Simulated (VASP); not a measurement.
# PbSe (Fm-3m) in VASP: single point with PBE

Aim: the single point of PbSe with PBE.

All numbers are computed with VASP 6.6.1; they aren't measurements. Logs are shortened: lines on timing, memory, paths and dates and some standing lists are left out, and cuts for length are marked.

**1. The cell of the first run**

The structure is cubic, space group Fm-3m (No. 225). Conventional cell: a = 6.218 Å, b = 6.218 Å, c = 6.218 Å, α = 90.00°, β = 90.00°, γ = 90.00°. Pb (site symmetry m-3m) has 6 Se at 3.11 Å within 4.1 Å. Within 4.1 Å of Se (site symmetry m-3m) lie 6 Pb at 3.11 Å.

**2. Single point, PBE**

The input, INCAR:

```
PREC = Accurate
ENCUT = 500
EDIFF = 1E-6
ISMEAR = 0
SIGMA = 0.01
LREAL = F
LASPH = T
NELM = 120
ALGO = Normal
ISIF = 2
LWAVE = F
LCHARG = F
GGA = PE
NBANDS = 17
GGA_COMPAT = F
```

The input, KPOINTS:

```
regular mesh
0
Gamma
  10 10 10
```

The input, POSCAR:

```
PbSe
1.0
    0.0000000000      3.1089611217      3.1089611217
    3.1089611217      0.0000000000      3.1089611217
    3.1089611217      3.1089611217      0.0000000000
Pb Se
1 1
Direct
    0.0000000000      0.0000000000      0.0000000000
    0.5000000000      0.5000000000      0.5000000000
```

Potentials or basis: VASP PAW PBE potentials, release 64 (Pb_d, Se).

Started as:

```console
cat potpaw_PBE.64/Pb_d/POTCAR potpaw_PBE.64/Se/POTCAR > POTCAR
mpirun -np 1 vasp_std > vasp.out
```

OUTCAR:

```text
PREC = Accurate
   ENCUT = 500
   EDIFF = 1E-6
   ISMEAR = 0
   LREAL = F
   LASPH = T
   NELM = 120
   ISIF = 2
   GGA = PE

 ion  position               nearest neighbor table
   1  0.000  0.000  0.000-   2 3.11   2 3.11   2 3.11   2 3.11   2 3.11   2 3.11
   2  0.500  0.500  0.500-   1 3.11   1 3.11   1 3.11   1 3.11   1 3.11   1 3.11

  LATTYP: Found a face centered cubic cell.
 ALAT       =     6.2179222434

  Lattice vectors:

 A1 = (   0.0000000000,   3.1089611217,   3.1089611217)
 A2 = (   3.1089611217,   0.0000000000,   3.1089611217)
 A3 = (   3.1089611217,   3.1089611217,   0.0000000000)

Analysis of symmetry for initial positions (statically):
=====================================================================
 Subroutine PRICEL returns:
 Original cell was already a primitive cell.

 Routine SETGRP: Setting up the symmetry group for a
 face centered cubic supercell.

 Subroutine GETGRP returns: Found 48 space group operations
 (whereof 48 operations were pure point group operations)
 out of a pool of 48 trial point group operations.

The static configuration has the point symmetry O_h .

Analysis of symmetry for dynamics (positions and initial velocities):
=====================================================================
 Subroutine PRICEL returns:
 Original cell was already a primitive cell.

 Routine SETGRP: Setting up the symmetry group for a
 face centered cubic supercell.

 Subroutine GETGRP returns: Found 48 space group operations
 (whereof 48 operations were pure point group operations)
 out of a pool of 48 trial point group operations.

The dynamic configuration has the point symmetry O_h .

 Subroutine INISYM returns: Found 48 space group operations
 (whereof 48 operations are pure point group operations),
 and found     1 'primitive' translations

----------------------------------------------------------------------------------------

                                     Primitive cell

  volume of cell :      60.1002

  direct lattice vectors                    reciprocal lattice vectors
     0.000000000  3.108961122  3.108961122    -0.160825427  0.160825427  0.160825427
     3.108961122  0.000000000  3.108961122     0.160825427 -0.160825427  0.160825427
     3.108961122  3.108961122  0.000000000     0.160825427  0.160825427 -0.160825427

  length of vectors
     4.396734983  4.396734983  4.396734983     0.278557811  0.278557811  0.278557811

  position of ions in fractional coordinates (direct lattice)
     0.000000000  0.000000000  0.000000000
     0.500000000  0.500000000  0.500000000

  ion indices of the primitive-cell ions
   primitive index   ion index
                 1           1
                 2           2

----------------------------------------------------------------------------------------

 KPOINTS: regular mesh

Automatic generation of k-mesh.
 Grid dimensions read from file:
 generate k-points for:   10   10   10

 Generating k-lattice:

  Cartesian coordinates                     Fractional coordinates (reciprocal lattice)
    -0.016082543  0.016082543  0.016082543     0.100000000  0.000000000  0.000000000
     0.016082543 -0.016082543  0.016082543     0.000000000  0.100000000  0.000000000
     0.016082543  0.016082543 -0.016082543     0.000000000  0.000000000  0.100000000

  Length of vectors
     0.027855781  0.027855781  0.027855781

  Shift w.r.t. Gamma in fractional coordinates (k-lattice)
     0.000000000  0.000000000  0.000000000

 Subroutine IBZKPT returns following result:
 ===========================================

 Found     47 irreducible k-points:

 Following reciprocal coordinates:
            Coordinates               Weight
  0.000000  0.000000  0.000000      1.000000
  0.100000  0.000000  0.000000      8.000000
  0.200000  0.000000  0.000000      8.000000
  0.300000  0.000000  0.000000      8.000000
  0.400000  0.000000  0.000000      8.000000
  0.500000  0.000000  0.000000      4.000000
[... 16 lines left out ...]
  0.300000  0.300000  0.000000      6.000000
  0.400000  0.300000  0.000000     24.000000
 [... further k-points ...]
   k-points           NKPTS =     47   k-points in BZ     NKDIM =     47   number of bands    NBANDS=     17
   number of dos      NEDOS =    301   number of ions     NIONS =      2
   total plane-waves  NPLWV =  32768
   dimension x,y,z NGX =    32 NGY =   32 NGZ =   32
   dimension x,y,z NGXF=    64 NGYF=   64 NGZF=   64
   ions per type =               1   1
   NGX,Y,Z   is equivalent  to a cutoff of  12.10, 12.10, 12.10 a.u.
   NGXF,Y,Z  is equivalent  to a cutoff of  24.20, 24.20, 24.20 a.u.
 SYSTEM =  unknown system
   PREC   = accura    normal or accurate (medium, high low for compatibility)
   ISTART =      0    job   : 0-new  1-cont  2-samecut
   ICHARG =      2    charge: 1-file 2-atom 10-const
   ISPIN  =      1    spin polarized calculation?
   LNONCOLLINEAR =      F non collinear calculations
   LSORBIT =      F    spin-orbit coupling
   LASPH  =      T    aspherical Exc in radial PAW
   ENCUT  =  500.0 eV  36.75 Ry    6.06 a.u.   8.02  8.02  8.02*2*pi/ulx,y,z
   NELM   =    120;   NELMIN=  2; NELMDL= -5     # of ELM steps
   EDIFF  = 0.1E-05   stopping-criterion for ELM
   LREAL  =      F    real-space projection
[... 7 lines left out ...]
   TEBEG  =    0.0;   TEEND  =   0.0 temperature during run
   PSTRESS=    0.0 pullay stress
   NELECT =      20.0000    total number of electrons
   NUPDOWN=      -1.0000    fix difference up-down
   EMIN   =  10.00;   EMAX   =-10.00  energy-range for DOS
   EFERMI =   0.00;   METHOD = LEGACY
   ISMEAR =     0;   SIGMA  =   0.01  broadening in eV -4-tet -1-fermi 0-gaus
   EFERMI_NEDOS =   21; number of points for ismear=-14 and -15
   IALGO  =     38    algorithm
   IMIX   =      4    mixing-type and parameters
     AMIX     =   0.40;   BMIX     =  1.00
     AMIX_MAG =   1.60;   BMIX_MAG =  1.00
  volume/ion in A,a.u.               =      30.05       202.79
  Fermi-wavevector in a.u.,A,eV,Ry     =   1.134470  2.143837 17.510988  1.287021
  Thomas-Fermi vector in A             =   2.271174
   LORBIT       =      0    0 simple, 1 ext, 2 COOP (PROOUT), +10 PAW based schemes
   GGA     = PE    functional components
   LHFCALC =     F    Hartree Fock is set to
   AEXX    =    0.0000 exact exchange contribution
   IVDW    =     0    specifies the selected vdW correction
   LEPSILON=     F    determine dielectric tensor
   LRPA    =     F    only Hartree local field effects (RPA)
 non-spin polarized calculation
 Gauss-broadening in eV      SIGMA  =   0.01
  energy-cutoff  :      500.00
  volume of cell :       60.10
 maximum number of plane-waves:      1542
   NGX = 17   NGY = 17   NGZ = 17

 number of electron      19.9999995 magnetization

 Free energy of the ion-electron system (eV)
  ---------------------------------------------------
  ext. energy  EPLUGINS =         0.00000000
  ---------------------------------------------------
  free energy    TOTEN  =        -8.19818962 eV

  energy without entropy =       -8.19818962  energy(sigma->0) =       -8.19818962

 E-fermi :   4.5324     XC(G=0):  -9.3148

 val. band max:        4.4668169998   @ k =   0.5000   0.0000   0.0000
 cond. band min:       4.9047186354   @ k =   0.5000   0.0000   0.0000
 fundamental gap:      0.4379016356
 Fermi energy:         4.5323755965

 k-point     1 :       0.0000    0.0000    0.0000
  band No.  band energies     occupation
      1     -12.2669      2.00000
      2     -12.2669      2.00000
      3     -12.2669      2.00000
      4     -12.2607      2.00000
      5     -12.2607      2.00000
      6      -8.7064      2.00000
[... 9 lines left out ...]
     16      11.1166      0.00000
     17      12.6174      0.00000

 k-point     2 :       0.1000    0.0000    0.0000
  band No.  band energies     occupation
      1     -12.2665      2.00000
      2     -12.2658      2.00000
      3     -12.2658      2.00000
      4     -12.2610      2.00000
      5     -12.2610      2.00000
      6      -8.6364      2.00000
[... 9 lines left out ...]
     16      11.3322      0.00000
     17      13.3413      0.00000

 k-point     3 :       0.2000    0.0000    0.0000
  band No.  band energies     occupation
      1     -12.2689      2.00000
      2     -12.2689      2.00000
      3     -12.2656      2.00000
      4     -12.2560      2.00000
      5     -12.2560      2.00000
      6      -8.4381      2.00000
[... 9 lines left out ...]
     16      11.8910      0.00000
     17      14.7374      0.00000

 k-point     4 :       0.3000    0.0000    0.0000
  band No.  band energies     occupation
      1     -12.2747      2.00000
      2     -12.2746      2.00000
      3     -12.2646      2.00000
      4     -12.2478      2.00000
      5     -12.2478      2.00000
      6      -8.1529      2.00000
[... 9 lines left out ...]
     16      12.7437      0.00000
     17      16.0174      0.00000

 k-point     5 :       0.4000    0.0000    0.0000
  band No.  band energies     occupation
      1     -12.2794      2.00000
      2     -12.2794      2.00000
      3     -12.2639      2.00000
      4     -12.2410      2.00000
      5     -12.2410      2.00000
      6      -7.8727      2.00000
[... 9 lines left out ...]
     16      13.8327      0.00000
     17      15.4753      0.00000

 k-point     6 :       0.5000    0.0000    0.0000
  band No.  band energies     occupation
      1     -12.2812      2.00000
      2     -12.2812      2.00000
      3     -12.2637      2.00000
      4     -12.2384      2.00000
      5     -12.2384      2.00000
      6      -7.7480      2.00000
[... 9 lines left out ...]
     16      14.6812      0.00000
     17      14.6812      0.00000
[... 281 lines left out ...]
 k-point    21 :      -0.3000    0.2000    0.0000
  band No.  band energies     occupation
      1     -12.2900      2.00000
      2     -12.2730      2.00000
      3     -12.2586      2.00000
      4     -12.2468      2.00000
      5     -12.2464      2.00000
      6      -7.7890      2.00000
[... 9 lines left out ...]
     16      14.0477      0.00000
     17      15.1601      0.00000

 k-point    22 :      -0.2000    0.2000    0.0000
  band No.  band energies     occupation
      1     -12.2790      2.00000
      2     -12.2724      2.00000
      3     -12.2624      2.00000
      4     -12.2534      2.00000
      5     -12.2466      2.00000
      6      -8.0527      2.00000
[... 9 lines left out ...]
     16      13.9385      0.00000
     17      14.6099      0.00000

 k-point    23 :       0.3000    0.3000    0.0000
  band No.  band energies     occupation
      1     -12.3143      2.00000
      2     -12.2764      2.00000
      3     -12.2504      2.00000
      4     -12.2431      2.00000
      5     -12.2431      2.00000
      6      -7.9573      2.00000
[... 9 lines left out ...]
     16      14.4904      0.00000
     17      14.9830      0.00000

 k-point    24 :       0.4000    0.3000    0.0000
  band No.  band energies     occupation
      1     -12.3274      2.00000
      2     -12.2763      2.00000
      3     -12.2517      2.00000
      4     -12.2392      2.00000
      5     -12.2368      2.00000
      6      -7.7419      2.00000
[... 9 lines left out ...]
     16      15.1649      0.00000
     17      15.8796      0.00000

 [... further k-points ...]

------------------------ aborting loop because EDIFF is reached ----------------------------------------

  FORCE on cell =-STRESS in cart. coord.  units (eV):
  Direction    XX          YY          ZZ          XY          YZ          ZX
  --------------------------------------------------------------------------------------
  -------------------------------------------------------------------------------------
  Total       -0.0069351     -0.0069351     -0.0069351     -0.0000000     -0.0000000      0.0000000
  in kB       -0.1848793     -0.1848793     -0.1848793     -0.0000000     -0.0000000      0.0000000
  external PRESSURE =      -0.1848793 kB  Pullay stress =       0.0000000 kB

 VOLUME and BASIS-vectors are now :
 -----------------------------------------------------------------------------
  energy-cutoff  :      500.00
  volume of cell :       60.10
      direct lattice vectors                 reciprocal lattice vectors
     0.000000000  3.108961122  3.108961122    -0.160825427  0.160825427  0.160825427
     3.108961122  0.000000000  3.108961122     0.160825427 -0.160825427  0.160825427
     3.108961122  3.108961122  0.000000000     0.160825427  0.160825427 -0.160825427

 POSITION                                       TOTAL-FORCE (eV/Angst)
 -----------------------------------------------------------------------------------
      0.00000      0.00000      0.00000        -0.000000      0.000000      0.000000
      3.10896      3.10896      3.10896         0.000000     -0.000000     -0.000000
 -----------------------------------------------------------------------------------
    total drift:                                0.000000     -0.000000     -0.000000

  FREE ENERGIE OF THE ION-ELECTRON SYSTEM (eV)
  ---------------------------------------------------
  free  energy   TOTEN  =        -8.1981896214 eV

  energy  without entropy=       -8.1981896214  energy(sigma->0) =       -8.19818962
```

Wall time 41 s (1 thread of Intel Xeon (Emerald Rapids), shared host); peak memory 0.2 GiB.

What came out:

- Free energy: -8.1982 eV
- Pressure: 0.0 GPa
- Band gap on the k mesh: 0.44 eV

Levels at points of the mesh, in eV from the valence-band top:
```
           k point  band 8  band 9  band 10  band 11  band 12  band 13
(0.00, 0.00, 0.00)   -1.63   -1.63    -1.63     4.64     4.64     4.64
(0.50, 0.00, 0.00)   -1.26   -1.26     0.00     0.44     1.83     1.83
(0.50, 0.50, 0.00)   -4.56   -2.91    -2.91     3.92     5.47     5.47
```

Caveat: spin-orbit coupling is left out, which moves the levels of the heavy elements. A k mesh can miss the band edges.
